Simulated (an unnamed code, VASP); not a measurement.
BaTiO3: VASP beside the unnamed code

```xyz
5
Lattice="3.9556 0.0000 0.0000 0.0000 3.9556 0.0000 0.0000 0.0000 4.0456" Properties=species:S:1:pos:R:3 pbc="T T T"
Ba    1.9778    1.9778    2.3249
Ti    0.0000    0.0000    0.3174
O     0.0000    1.9778    0.2826
O     1.9778    0.0000    0.2826
O     0.0000    0.0000    2.2945
```

Change from the starting cell: polar distortion scaled by 0.25.

Alike in both runs: task single point; functional r2SCAN; k mesh 8 × 8 × 8; no spin polarisation.

```csv
,VASP,unnamed code
version,VASP 6.6.1,unnamed code
potentials or method,"VASP PAW PBE potentials, release 64 (Ba_sv, Ti_sv, O)","scalar-relativistic, plane waves, PAW"
plane-wave cutoff (eV),660,500
occupations,"gaussian, width 0.01 eV",fixed
valence electrons in the cell,40,40
```

|  | VASP | unnamed code | unnamed code less VASP |
| --- | --- | --- | --- |
| gap on the k mesh at the Fermi level (eV) | 2.16 | 2.18 | +0.026 |
| least direct gap on the mesh (eV) | 2.35 | 2.33 | -0.020 |
| pressure (GPa) | 3.3 | 1.5 | -1.80 |
| traceless stress, the component that is largest in VASP (GPa) | -2.97 | -2.87 | +0.097 |
| rms of the force components (eV/Å) | 0.055 | 0.064 | +0.0091 |

VASP's potentials were made for PBE, not for r2SCAN. Atom by atom the forces differ by 0.010 eV/Å (rms over components).

Neither program's run includes spin-orbit coupling.

Cost of the runs:

|  | VASP | unnamed code |
| --- | --- | --- |
| wall time | not given | 6.8 s |
| run on | 1 core | 4 threads |
| processor | virtual AMD Turin | Intel Xeon 6975P-C (Granite Rapids) |
| launch command | `mpirun -np 1 vasp_std > vasp.out` | `dft run input.yaml --threads 4 --pin off --max-ram 10240MiB --backend cpu --events-out ev --progress --plain --runs-dir out` |

Each run was timed once on a host shared with other jobs, which can slow it. A run may also have computed things that aren't shown. The unnamed code was a development build. These times show the scale of the cost.
